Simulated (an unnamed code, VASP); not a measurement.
One calculation of Y2Si3O, two programs

```
CELL_PARAMETERS angstrom
3.37636 0.00000 0.00000
0.00000 3.37636 0.00000
0.00000 0.00000 9.42596
ATOMIC_POSITIONS crystal
Y 0.00000 0.50000 0.75712
Y 0.50000 0.00000 0.24288
Si 0.50000 0.50000 0.00000
Si 0.00000 0.50000 0.44822
Si 0.50000 0.00000 0.55178
O 0.00000 0.00000 0.00000
```

Change from the starting cell: species swapped into the Hf2CuSb3 type (P-4m2, No. 115).

Alike in both runs: task relaxation of cell and atoms; functional PBE; k mesh 12 × 12 × 4; occupations gaussian, width 0.1 eV; no spin polarisation.

|  | VASP | unnamed code |
| --- | --- | --- |
| version | VASP 6.6.1 | unnamed code |
| potentials or method | VASP PAW PBE potentials, release 64 (Y_sv, Si, O) | scalar-relativistic, plane waves, PAW |
| plane-wave cutoff (eV) | 600 | 420 |
| valence electrons in the cell | 40 | 40 |

```csv
,VASP,unnamed code,unnamed code less VASP
"gap on the k mesh at the Fermi level, each at its own relaxed structure (eV)",none,none,-
relaxed volume (Å³/atom),18.03,18.04,+0.013
relaxed length of the cell vector where the two differ most in proportion (Å),9.338,9.341,+0.0029
```

A gap of «none» marks a metal or a gap that the smearing closes.

How long it took:

- unnamed code: 84 s of wall time on 1 thread of an Intel Xeon Platinum 8488C (Sapphire Rapids), started by `dft run input.yaml --threads 1 --pin off --max-ram 2560MiB --backend cpu --events-out ev --progress --plain --runs-dir out`.

Each time is that of a single run on a host shared with other jobs, which can slow it. The unnamed code's time covers its whole relaxation, of 6 steps. The unnamed code was a development build.
